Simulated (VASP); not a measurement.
A run of VASP 6.6.1 is set up as follows.

File INCAR:

```
SYSTEM = AlCo
ALGO = Fast
EDIFF = 1E-6
ENCUT = 520
GGA = PE
ISIF = 2
ISMEAR = 0
LASPH = .True.
LCHARG = .False.
LREAL = .False.
LWAVE = .False.
NBANDS = 27
NELM = 80
PREC = Accurate
SIGMA = 0.15
```

KPOINTS

```
k-points
0
Gamma
  21 21 7
  0 0 0
```

POSCAR

```
AlCo
1.0
    0.0000000000     -2.8519024102      0.0000000000
    0.0000000000      0.0000000000     -2.8519024102
    8.2557072306      0.0000000000      0.0000000000
Al Co
3 3
Direct
    1.0000000000      1.0000000000      0.2590673522
    1.0000000000      1.0000000000      0.6045135181
    1.0000000000      1.0000000000      0.9499596841
    0.5000000000      0.5000000000      0.0863442692
    0.5000000000      0.5000000000      0.4317904352
    0.5000000000      0.5000000000      0.7772366011
```

Potentials or basis: VASP PAW PBE potentials, release 64 (Al, Co).

Run with:

```console
$ cat potpaw_PBE.64/Al/POTCAR potpaw_PBE.64/Co/POTCAR > POTCAR
$ mpirun -np 1 vasp_std > vasp.out
```

What does it give for the band gap on the k mesh?

Zero (bands 18 and 19 overlap by 0.87 eV).

Estimate the pressure.

9.0 GPa.

Predict the largest force.

2.412 eV/Å.

Stress tensor (GPa, compression positive):
```
14.43  0.00  0.00
 0.00  6.28  0.00
 0.00  0.00  6.28
```

Caveat: the cell differs from its parent crystal (the distance across one plane changed); the stress differs along the axes, from 6 to 14 GPa; the run has no spin polarisation; forces of over 1 eV/Å act on the atoms, so gaps and moduli don't describe the material at rest. Spin polarisation is off, so any magnetic state and its effect on volume and gap are missing.

Timing: a run of the PBE single point behind this (6 atoms in its input) took 7.4 min on one MPI rank of AMD EPYC 7R13 (Zen 3). The host was shared with other jobs, which can slow a run.
